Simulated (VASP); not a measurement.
# MoSe (Fm-3m) in VASP: further runs, part 2 of 2

VASP 6.6.1. Earlier steps stand in the parts before.

### Step 3. Single point, PBE, collinear spin

The input, INCAR:

```
PREC = Accurate ; ENCUT = 520
EDIFF = 1E-6 ; ISMEAR = 0
SIGMA = 0.1 ; LREAL = False
LASPH = True ; NELM = 150
ALGO = Normal ; ISIF = 2
LWAVE = False ; LCHARG = False
ISPIN = 2 ; MAGMOM = 1.59 0.03
LORBIT = 11 ; NUPDOWN = 1.88
LMAXMIX = 4 ; GGA = PE
NBANDS = 21
```

The input, KPOINTS:

```
Automatic mesh
0
Gamma
  14 14 14
```

The input, POSCAR:

```
MoSe
1.0
    0.0000000000      2.6101627283      2.6101627283
    2.6101627283      0.0000000000      2.6101627283
    2.6101627283      2.6101627283      0.0000000000
Mo Se
1 1
Direct
    0.0000000000      0.0000000000      0.0000000000
    0.5000000000      0.5000000000      0.5000000000
```

Potentials or basis: VASP PAW PBE potentials, release 64 (Mo_sv, Se).

Run with:

```bash
$ cat potpaw_PBE.64/Mo_sv/POTCAR potpaw_PBE.64/Se/POTCAR > POTCAR
$ mpirun -np 1 vasp_std > vasp.out
```

OUTCAR:

```text
PREC = Accurate
   ENCUT = 520
   EDIFF = 1E-6
   ISMEAR = 0
   LREAL = False
   LASPH = True
   NELM = 150
   ISIF = 2
   ISPIN = 2
   LORBIT = 11
   NUPDOWN = 1.88
   GGA = PE

 ion  position               nearest neighbor table
   1  0.000  0.000  0.000-   2 2.61   2 2.61   2 2.61   2 2.61   2 2.61   2 2.61
   2  0.500  0.500  0.500-   1 2.61   1 2.61   1 2.61   1 2.61   1 2.61   1 2.61

  LATTYP: Found a face centered cubic cell.
 ALAT       =     5.2203254566

  Lattice vectors:

 A1 = (   0.0000000000,   2.6101627283,   2.6101627283)
 A2 = (   2.6101627283,   0.0000000000,   2.6101627283)
 A3 = (   2.6101627283,   2.6101627283,   0.0000000000)

Analysis of symmetry for initial positions (statically):
=====================================================================
 Subroutine PRICEL returns:
 Original cell was already a primitive cell.

 Routine SETGRP: Setting up the symmetry group for a
 face centered cubic supercell.

 Subroutine GETGRP returns: Found 48 space group operations
 (whereof 48 operations were pure point group operations)
 out of a pool of 48 trial point group operations.

The static configuration has the point symmetry O_h .

Analysis of symmetry for dynamics (positions and initial velocities):
=====================================================================
 Subroutine PRICEL returns:
 Original cell was already a primitive cell.

 Routine SETGRP: Setting up the symmetry group for a
 face centered cubic supercell.

 Subroutine GETGRP returns: Found 48 space group operations
 (whereof 48 operations were pure point group operations)
 out of a pool of 48 trial point group operations.

The dynamic configuration has the point symmetry O_h .

Analysis of structural, dynamic, and magnetic symmetry:
=====================================================================
 Subroutine PRICEL returns:
 Original cell was already a primitive cell.

 Routine SETGRP: Setting up the symmetry group for a
 face centered cubic supercell.

 Subroutine GETGRP returns: Found 48 space group operations
 (whereof 48 operations were pure point group operations)
 out of a pool of 48 trial point group operations.

The overall configuration has the point symmetry O_h .

 Subroutine INISYM returns: Found 48 space group operations
 (whereof 48 operations are pure point group operations),
 and found     1 'primitive' translations

----------------------------------------------------------------------------------------

                                     Primitive cell

  volume of cell :      35.5658

  direct lattice vectors                    reciprocal lattice vectors
     0.000000000  2.610162728  2.610162728    -0.191558938  0.191558938  0.191558938
     2.610162728  0.000000000  2.610162728     0.191558938 -0.191558938  0.191558938
     2.610162728  2.610162728  0.000000000     0.191558938  0.191558938 -0.191558938

  length of vectors
     3.691327530  3.691327530  3.691327530     0.331789813  0.331789813  0.331789813

  position of ions in fractional coordinates (direct lattice)
     0.000000000  0.000000000  0.000000000
     0.500000000  0.500000000  0.500000000

  ion indices of the primitive-cell ions
   primitive index   ion index
                 1           1
                 2           2

[... 57 lines left out ...]
   dimension x,y,z NGXF=    56 NGYF=   56 NGZF=   56
   ions per type =               1   1
   NGX,Y,Z   is equivalent  to a cutoff of  12.61, 12.61, 12.61 a.u.
   NGXF,Y,Z  is equivalent  to a cutoff of  25.22, 25.22, 25.22 a.u.
 SYSTEM =  unknown system
   PREC   = accura    normal or accurate (medium, high low for compatibility)
   ISTART =      0    job   : 0-new  1-cont  2-samecut
   ICHARG =      2    charge: 1-file 2-atom 10-const
   ISPIN  =      2    spin polarized calculation?
   LNONCOLLINEAR =      F non collinear calculations
   LSORBIT =      F    spin-orbit coupling
   LASPH  =      T    aspherical Exc in radial PAW
   ENCUT  =  520.0 eV  38.22 Ry    6.18 a.u.   6.86  6.86  6.86*2*pi/ulx,y,z
   NELM   =    150;   NELMIN=  2; NELMDL= -5     # of ELM steps
   EDIFF  = 0.1E-05   stopping-criterion for ELM
   LREAL  =      F    real-space projection
[... 7 lines left out ...]
   TEBEG  =    0.0;   TEEND  =   0.0 temperature during run
   PSTRESS=    0.0 pullay stress
   NELECT =      20.0000    total number of electrons
   NUPDOWN=       1.8800    fix difference up-down
   EMIN   =  10.00;   EMAX   =-10.00  energy-range for DOS
   EFERMI =   0.00;   METHOD = LEGACY
   ISMEAR =     0;   SIGMA  =   0.10  broadening in eV -4-tet -1-fermi 0-gaus
   EFERMI_NEDOS =   21; number of points for ismear=-14 and -15
   IALGO  =     38    algorithm
   IMIX   =      4    mixing-type and parameters
     AMIX     =   0.40;   BMIX     =  1.00
     AMIX_MAG =   1.60;   BMIX_MAG =  1.00
  volume/ion in A,a.u.               =      17.78       120.00
  Fermi-wavevector in a.u.,A,eV,Ry     =   1.351265  2.553521 24.843116  1.825918
  Thomas-Fermi vector in A             =   2.478701
   LORBIT       =     11    0 simple, 1 ext, 2 COOP (PROOUT), +10 PAW based schemes
   GGA     = PE    functional components
   LHFCALC =     F    Hartree Fock is set to
   AEXX    =    0.0000 exact exchange contribution
   IVDW    =     0    specifies the selected vdW correction
   LEPSILON=     F    determine dielectric tensor
   LRPA    =     F    only Hartree local field effects (RPA)
 spin polarized calculation
 Gauss-broadening in eV      SIGMA  =   0.10
  energy-cutoff  :      520.00
  volume of cell :       35.57
 maximum number of plane-waves:       982
   NGX = 13   NGY = 13   NGZ = 13

 number of electron      20.0000001 magnetization       1.8799703

 Free energy of the ion-electron system (eV)
  ---------------------------------------------------
  ext. energy  EPLUGINS =         0.00000000
  ---------------------------------------------------
  free energy    TOTEN  =       -13.29126747 eV

  energy without entropy =      -13.27179238  energy(sigma->0) =      -13.28152992

 E-fermi :   9.5876     XC(G=0): -11.7454

 val. band max:        9.5953176556   @ k =   0.4286   0.2857   0.0714
 cond. band min:       9.5920592865   @ k =  -0.2857   0.3571   0.0714
 fundamental gap:     -0.0032583691
 Fermi energy:         9.5964231882

 spin component 1

 k-point     1 :       0.0000    0.0000    0.0000
  band No.  band energies     occupation
      1     -52.0352      1.00000
      2     -26.2034      1.00000
      3     -26.2034      1.00000
      4     -26.2034      1.00000
      5      -6.3688      1.00000
      6       7.1564      1.00000
[... 565 lines left out ...]
     20      24.8847      0.00000
     21      26.8904      0.00000

 [... further k-points ...]

 spin component 2

 k-point     1 :       0.0000    0.0000    0.0000
  band No.  band energies     occupation
      1     -50.9591      1.00000
      2     -25.0174      1.00000
      3     -25.0174      1.00000
      4     -25.0174      1.00000
      5      -6.2663      1.00000
      6       7.3892      1.00000
[... 565 lines left out ...]
     20      25.2866      0.00000
     21      27.4521      0.00000

 [... further k-points ...]

------------------------ aborting loop because EDIFF is reached ----------------------------------------

  FORCE on cell =-STRESS in cart. coord.  units (eV):
  Direction    XX          YY          ZZ          XY          YZ          ZX
  --------------------------------------------------------------------------------------
  -------------------------------------------------------------------------------------
  Total        1.3305904      1.3305904      1.3305904      0.0000000      0.0000000     -0.0000000
  in kB       59.9407572     59.9407572     59.9407572      0.0000000      0.0000000     -0.0000000
  external PRESSURE =      59.9407572 kB  Pullay stress =       0.0000000 kB

 VOLUME and BASIS-vectors are now :
 -----------------------------------------------------------------------------
  energy-cutoff  :      520.00
  volume of cell :       35.57
      direct lattice vectors                 reciprocal lattice vectors
     0.000000000  2.610162728  2.610162728    -0.191558938  0.191558938  0.191558938
     2.610162728  0.000000000  2.610162728     0.191558938 -0.191558938  0.191558938
     2.610162728  2.610162728  0.000000000     0.191558938  0.191558938 -0.191558938

 POSITION                                       TOTAL-FORCE (eV/Angst)
 -----------------------------------------------------------------------------------
      0.00000      0.00000      0.00000         0.000000     -0.000000      0.000000
      2.61016      2.61016      2.61016        -0.000000      0.000000     -0.000000
 -----------------------------------------------------------------------------------
    total drift:                               -0.000000      0.000000      0.000000

  FREE ENERGIE OF THE ION-ELECTRON SYSTEM (eV)
  ---------------------------------------------------
  free  energy   TOTEN  =       -13.2912674705 eV

  energy  without entropy=      -13.2717923771  energy(sigma->0) =      -13.28152992

 total charge

# of ion       s       p       d       tot
------------------------------------------
    1        2.222   6.092   4.066  12.379
    2        1.428   2.416   0.111   3.955
--------------------------------------------------
tot          3.650   8.508   4.177  16.334

 magnetization (x)

# of ion       s       p       d       tot
------------------------------------------
    1        0.042   0.011   1.623   1.676
    2        0.003  -0.007   0.014   0.010
--------------------------------------------------
tot          0.045   0.004   1.637   1.686
```

It took 2.2 min on 1 thread of Oxide Virtual Turin-like, shared host; peak memory 0.22 GiB.

What came out:

```
Free energy                                           : -13.2913 eV
Pressure                                              : 6.0 GPa
Net moment                                            : 1.88 μB per cell
Site moments                                          : Mo +1.68; Se +0.01 μB
Valence electrons inside the program's atomic spheres : Mo 12.38; Se 3.96
```

Caveat: the cell stands under pressure; the total moment is fixed, so each spin has its own Fermi level and the state may be an excited one.

### Step 4. Single point, PBE, collinear spin

The input, INCAR:

```
PREC = Accurate
ENCUT = 520
EDIFF = 1E-7
ISMEAR = 0
SIGMA = 0.1
LREAL = F
LASPH = T
NELM = 150
ALGO = Normal
ISIF = 2
LWAVE = F
LCHARG = F
ISPIN = 2
MAGMOM = 1.88 0.04
LORBIT = 11
NUPDOWN = 2.25
LMAXMIX = 4
GGA = PE
NBANDS = 21
```

The input, KPOINTS:

```
regular mesh
0
Gamma
  14 14 14
```

POSCAR is that of step 3.

Run with:

```bash
$ cat potpaw_PBE.64/Mo_sv/POTCAR potpaw_PBE.64/Se/POTCAR > POTCAR
$ mpirun -np 1 vasp_std > vasp.out
```

Wall time 2.1 min (1 thread of Oxide Virtual Turin-like, shared host); peak memory 0.22 GiB.

Results (log left out):

| Quantity | Value |
| --- | --- |
| Free energy | -13.2848 eV |
| Pressure | 8.3 GPa |
| Net moment | 2.25 μB per cell |
| Site moments | Mo +1.99; Se +0.02 μB |
| Valence electrons inside the program's atomic spheres | Mo 12.39; Se 3.96 |

Caveat: the cell stands under pressure; the total moment is fixed, so each spin has its own Fermi level and the state may be an excited one.

### Step 5. Single point, PBE, collinear spin

The input, INCAR:

```
PREC     = Accurate       # precision mode
ENCUT    = 520            # plane-wave cutoff, eV
EDIFF    = 1E-7           # SCF threshold, eV
ISMEAR   = 0              # smearing method
SIGMA    = 0.1            # smearing width, eV
LREAL    = F              # projectors in reciprocal space
LASPH    = T              # aspherical terms in the spheres
NELM     = 150            # most SCF steps
ALGO     = Normal         # electronic algorithm
ISIF     = 2              # what is computed and relaxed
LWAVE    = F              # write WAVECAR
LCHARG   = F              # write CHGCAR
ISPIN    = 2              # spin polarisation
MAGMOM   = 2.15 0.07      # initial moments
LORBIT   = 11             # projections on sites
NUPDOWN  = 2.62           # fixed moment
LMAXMIX  = 4              # l up to which the mixer works
GGA      = PE             # functional
NBANDS   = 21             # bands
```

The input, KPOINTS:

```
Automatic mesh
0
Gamma
  14 14 14
```

POSCAR is that of step 4.

Run with:

```bash
$ cat potpaw_PBE.64/Mo_sv/POTCAR potpaw_PBE.64/Se/POTCAR > POTCAR
$ mpirun -np 1 vasp_std > vasp.out
```

It took 2.5 min on 1 thread of Oxide Virtual Turin-like, shared host; peak memory 0.22 GiB.

The run converged. Its results:

* Free energy: -13.2523 eV
* Pressure: 11.0 GPa
* Net moment: 2.62 μB per cell
* Site moments: Mo +2.27; Se +0.05 μB
* Valence electrons inside the program's atomic spheres: Mo 12.39; Se 3.97

Caveat: the cell stands under pressure; the total moment is fixed, so each spin has its own Fermi level and the state may be an excited one.

### Step 6. Single point, PBE, collinear spin

The input, INCAR:

```
ALGO = Fast ; EDIFF = 1E-6
ENCUT = 520 ; GGA = PE
ISIF = 2 ; ISMEAR = 0
ISPIN = 2 ; LASPH = True
LCHARG = False ; LMAXMIX = 4
LORBIT = 11 ; LREAL = False
LWAVE = False ; MAGMOM = 2.41 0.11
NBANDS = 21 ; NELM = 150
NUPDOWN = 3.0 ; PREC = Accurate
SIGMA = 0.1
```

The input, KPOINTS:

```
k-points
0
Gamma
  14 14 14
```

POSCAR is that of step 5.

Potentials or basis: VASP PAW PBE potentials, release 64 (Mo_sv, Se).

Run with:

```bash
$ cat potpaw_PBE.64/Mo_sv/POTCAR potpaw_PBE.64/Se/POTCAR > POTCAR
$ mpirun -np 1 vasp_std > vasp.out
```

OUTCAR:

```text
EDIFF = 1E-6
   ENCUT = 520
   GGA = PE
   ISIF = 2
   ISMEAR = 0
   ISPIN = 2
   LASPH = True
   LORBIT = 11
   LREAL = False
   NELM = 150
   NUPDOWN = 3.0
   PREC = Accurate

 ion  position               nearest neighbor table
   1  0.000  0.000  0.000-   2 2.61   2 2.61   2 2.61   2 2.61   2 2.61   2 2.61
   2  0.500  0.500  0.500-   1 2.61   1 2.61   1 2.61   1 2.61   1 2.61   1 2.61

  LATTYP: Found a face centered cubic cell.
 ALAT       =     5.2203254566

  Lattice vectors:

 A1 = (   0.0000000000,   2.6101627283,   2.6101627283)
 A2 = (   2.6101627283,   0.0000000000,   2.6101627283)
 A3 = (   2.6101627283,   2.6101627283,   0.0000000000)

Analysis of symmetry for initial positions (statically):
=====================================================================
 Subroutine PRICEL returns:
 Original cell was already a primitive cell.

 Routine SETGRP: Setting up the symmetry group for a
 face centered cubic supercell.

[... 775 lines left out ...]
      4     -24.5403      1.00000
      5      -6.1317      1.00000
      6       7.5084      1.00000
[... 565 lines left out ...]
     20      25.5121      0.00000
     21      27.7032      0.00000

 [... further k-points ...]

------------------------ aborting loop because EDIFF is reached ----------------------------------------

  FORCE on cell =-STRESS in cart. coord.  units (eV):
  Direction    XX          YY          ZZ          XY          YZ          ZX
  --------------------------------------------------------------------------------------
  -------------------------------------------------------------------------------------
  Total        3.2213417      3.2213417      3.2213417      0.0000000     -0.0000000      0.0000000
  in kB      145.1157780    145.1157780    145.1157780      0.0000000     -0.0000000      0.0000000
  external PRESSURE =     145.1157780 kB  Pullay stress =       0.0000000 kB

 VOLUME and BASIS-vectors are now :
 -----------------------------------------------------------------------------
  energy-cutoff  :      520.00
  volume of cell :       35.57
      direct lattice vectors                 reciprocal lattice vectors
     0.000000000  2.610162728  2.610162728    -0.191558938  0.191558938  0.191558938
     2.610162728  0.000000000  2.610162728     0.191558938 -0.191558938  0.191558938
     2.610162728  2.610162728  0.000000000     0.191558938  0.191558938 -0.191558938

 POSITION                                       TOTAL-FORCE (eV/Angst)
 -----------------------------------------------------------------------------------
      0.00000      0.00000      0.00000         0.000000      0.000000      0.000000
      2.61016      2.61016      2.61016        -0.000000     -0.000000     -0.000000
 -----------------------------------------------------------------------------------
    total drift:                               -0.000000      0.000000      0.000000

  FREE ENERGIE OF THE ION-ELECTRON SYSTEM (eV)
  ---------------------------------------------------
  free  energy   TOTEN  =       -13.1468624945 eV

  energy  without entropy=      -13.1400837698  energy(sigma->0) =      -13.14347313

 total charge

# of ion       s       p       d       tot
------------------------------------------
    1        2.236   6.097   4.060  12.393
    2        1.429   2.450   0.103   3.982
--------------------------------------------------
tot          3.665   8.547   4.163  16.375

 magnetization (x)

# of ion       s       p       d       tot
------------------------------------------
    1        0.069   0.023   2.455   2.547
    2        0.009   0.029   0.043   0.081
--------------------------------------------------
tot          0.078   0.052   2.498   2.628
```

OSZICAR:

```text
N       E                     dE             d eps       ncg     rms          rms(c)
DAV:   1     0.142535166349E+03    0.14254E+03   -0.98963E+03  8768   0.892E+02
DAV:   2    -0.934195779237E+01   -0.15188E+03   -0.14652E+03 10150   0.268E+02
DAV:   3    -0.130808600502E+02   -0.37389E+01   -0.37055E+01 10463   0.388E+01
DAV:   4    -0.130944221197E+02   -0.13562E-01   -0.13561E-01  9441   0.272E+00
DAV:   5    -0.130944854839E+02   -0.63364E-04   -0.63364E-04 10500   0.187E-01    0.144E+01
RMM:   6    -0.131011103545E+02   -0.66249E-02   -0.81616E-01  8774   0.567E+00    0.671E+00
RMM:   7    -0.131283371365E+02   -0.27227E-01   -0.11017E-01  9096   0.233E+00    0.405E+00
RMM:   8    -0.131457830376E+02   -0.17446E-01   -0.16856E-02  9695   0.103E+00    0.178E+00
RMM:   9    -0.131466054448E+02   -0.82241E-03   -0.29140E-03  9812   0.459E-01    0.236E-01
RMM:  10    -0.131468418658E+02   -0.23642E-03   -0.70505E-04  9756   0.201E-01    0.973E-02
RMM:  11    -0.131468517115E+02   -0.98457E-05   -0.10795E-04 10106   0.832E-02    0.336E-02
RMM:  12    -0.131468618095E+02   -0.10098E-04   -0.27995E-05  9673   0.418E-02    0.649E-03
RMM:  13    -0.131468624945E+02   -0.68507E-06   -0.27805E-06  8697   0.139E-02
   1 F= -.13146862E+02 E0= -.13143473E+02  d E =-.677872E-02  mag=     3.0000
```

Wall time 4.1 min (1 thread of Oxide Virtual Turin-like, shared host); peak memory 0.22 GiB.

What came out:

| Quantity | Value |
| --- | --- |
| Free energy | -13.1469 eV |
| Pressure | 14.5 GPa |
| Net moment | 3.00 μB per cell |
| Site moments | Mo +2.55; Se +0.08 μB |
| Valence electrons inside the program's atomic spheres | Mo 12.39; Se 3.98 |

Caveat: the cell stands under pressure; the total moment is fixed, so each spin has its own Fermi level and the state may be an excited one.

### Step 7. Overview

```tsv
fixed moment (μB)	pressure (GPa)	moment (μB)
1.5	4.1	1.50
1.88	6.0	1.88
2.25	8.3	2.25
2.62	11.0	2.62
3.0	14.5	3.00
```

Alike in all rows: task single point; level PBE; potentials or basis VASP PAW PBE potentials, release 64 (Mo_sv, Se); spin collinear; cell as given; k mesh 14 × 14 × 14; cutoff (eV) 520; smearing gaussian 0.1 eV.

Caveats: the cell stands under pressure; the total moment is fixed, so each spin has its own Fermi level and the state may be an excited one.

Total energies depend on the potentials used, so only differences within one code and one set of settings carry meaning.
